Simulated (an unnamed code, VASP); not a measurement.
## One calculation of Na2SCl2, two programs

```xyz
5
Lattice="4.0274 0.0000 0.0000 0.0000 4.0274 0.0000 0.0000 0.0000 19.8776" Properties=species:S:1:pos:R:3 pbc="T T T"
Na    2.0137    2.0137    4.0000
Na    0.0000    0.0000    6.7773
Cl    0.0000    0.0000    4.0000
Cl    2.0137    2.0137    6.8776
S     4.0274    4.0274   10.0476
```

Alike in both runs: task single point; functional PBE; k mesh 7 × 7 × 1; occupations gaussian, width 0.05 eV; collinear spin.

|  | VASP | unnamed code |
| --- | --- | --- |
| version | VASP 6.6.1 | unnamed code |
| potentials or method | VASP PAW PBE potentials, release 64 (Na_pv, Cl, S) | scalar-relativistic, plane waves, PAW |
| plane-wave cutoff (eV) | 520 | 420 |
| valence electrons in the cell | 34 | 38 |

The unnamed code gave:

```
gap on the k mesh at the Fermi level (eV)                     : none
rms of the force components (eV/Å)                            : 0.083
net moment per atom (μB)                                      : 0.40
size of the moment on the site where the two differ most (μB) : 1.70
```

Problem. What did VASP give for the same quantities?

Solution. gap on the k mesh at the Fermi level (eV): none; rms of the force components (eV/Å): 0.084; net moment per atom (μB): 0.40; size of the moment on the site where the two differ most (μB): 1.15.

Site moments also hang on the region over which each program counts them. A gap of «none» marks a metal or a gap that the smearing closes. VASP's potentials hold 34 valence electrons a cell and the unnamed code's 38, so a difference there can come from the potentials and not from the codes.

Time and hardware:

|  | VASP | unnamed code |
| --- | --- | --- |
| wall time | not given | 15 s |
| run on | 1 core | 1 thread |
| processor | Intel Xeon 6975P-C (Granite Rapids) | Intel Xeon 6975P-C (Granite Rapids) |
| launch command | `mpirun -np 1 vasp_std > vasp.out` | `dft run input.yaml --threads 1 --pin off --max-ram 3072MiB --backend cpu --events-out ev --progress --plain --runs-dir out` |

Each time is that of a single run on a shared host, so it is rough. A time includes anything else that the run computed. The unnamed code was a development build. These times show the scale of the cost.
